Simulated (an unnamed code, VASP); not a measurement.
**One calculation of Ni2Pt3, two programs**

```
Ni Pt
1.0
     2.73542    0.00000    0.00000
    -1.36771    2.36894    0.00000
     0.00000    0.00000   21.76323
Ni Pt
4 6
Direct
  0.00000 0.00000 0.00000
  0.33333 0.66667 0.30594
  0.33333 0.66667 0.50000
  0.33333 0.66667 0.69407
  0.00000 0.00000 0.20938
  0.00000 0.00000 0.40302
  0.00000 0.00000 0.59698
  0.00000 0.00000 0.79062
  0.33333 0.66667 0.09676
  0.33333 0.66667 0.90324
```

Alike in both runs: functional PBE; k mesh 18 × 18 × 2; occupations gaussian, width 0.1 eV; collinear spin.

The unnamed code relaxed the structure, and its values are those at the end. VASP's run is a single point on that final structure, the one shown.

```csv
,VASP,unnamed code
version,VASP 6.6.1,unnamed code
potentials or method,"VASP PAW PBE potentials, release 64 (Ni, Pt)","scalar-relativistic, plane waves, PAW"
plane-wave cutoff (eV),520,420
valence electrons in the cell,100,180
```

```tsv
	VASP	unnamed code	unnamed code less VASP
gap on the k mesh at the Fermi level (eV)	none	none	-
pressure (GPa)	-0.7	0.0	+0.70
rms of the force components (eV/Å)	0.013	0.000	-0.0130
net moment per atom (μB)	0.36	0.52	+0.169
size of the moment on the site where the two differ most (μB)	0.07	0.94	+0.872
```

The net moments are unlike, so the other rows may belong to different states. Site moments also hang on the region over which each program counts them. A gap of «none» marks a metal or a gap that the smearing closes. VASP's potentials hold 100 valence electrons a cell and the unnamed code's 180, so a difference there can come from the potentials and not from the codes.

Neither program's run includes spin-orbit coupling.

How long it took:

|  | unnamed code | VASP |
| --- | --- | --- |
| wall time | 230 s | not given |
| run on | 4 threads | 4 cores (one MPI rank each) |
| processor | Intel Xeon Platinum 8259CL (Skylake/Cascade Lake) | Intel Xeon Platinum 8559C (Emerald Rapids) |
| launch command | `dft run input.yaml --threads 4 --pin off --max-ram 8192MiB --backend cpu --events-out ev --progress --plain --runs-dir out` | `mpirun -np 4 vasp_std > vasp.out` |

Each time is that of a single run on a host shared with other jobs, which can slow it. The unnamed code's time covers its whole relaxation, of 2 steps. The unnamed code was a development build. These times show the scale of the cost.
